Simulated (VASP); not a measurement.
**CaCd2: single point with PBE**

The system is CaCd2.

```xyz
3
Lattice="4.7820 0.0000 0.0000 0.0000 4.7820 0.0000 0.0000 0.0000 3.1502" Properties=species:S:1:pos:R:3 pbc="T T T"
Ca    0.0000    0.0000    0.0000
Cd    0.0000    2.3910    1.5751
Cd    2.3910    0.0000    1.5751
```

* Program: VASP 6.6.1
* Task: single point
* Functional: PBE
* Potentials or basis: VASP PAW PBE potentials, release 64 (Ca_sv, Cd)
* Cutoff: 400 eV
* k mesh: 7 × 7 × 11
* Occupations: fermi-dirac, width 0.1208 eV
* Spin: no spin polarisation
* Dipole correction: no
* k mesh for the DOS: 11 × 11 × 17
* Occupations for the DOS: tetrahedron
* Further INCAR settings: ALGO = Normal; EDIFF = 1e-06

```json
{"Valence electrons inside the program's atomic spheres": "Ca 8.38; Cd 10.42"}
```

Levels at points of the mesh, in eV from the Fermi level:
```
           k point  band 15  band 16  band 17  band 18  band 19  band 20
(0.00, 0.00, 0.00)    -7.08    -2.38     0.11     0.11     1.38     3.30
```

Wall time 71 s on 1 thread of Intel(R) Xeon(R) Platinum 8488C (Sapphire Rapids) (shared host), peak memory 0.3 GiB.
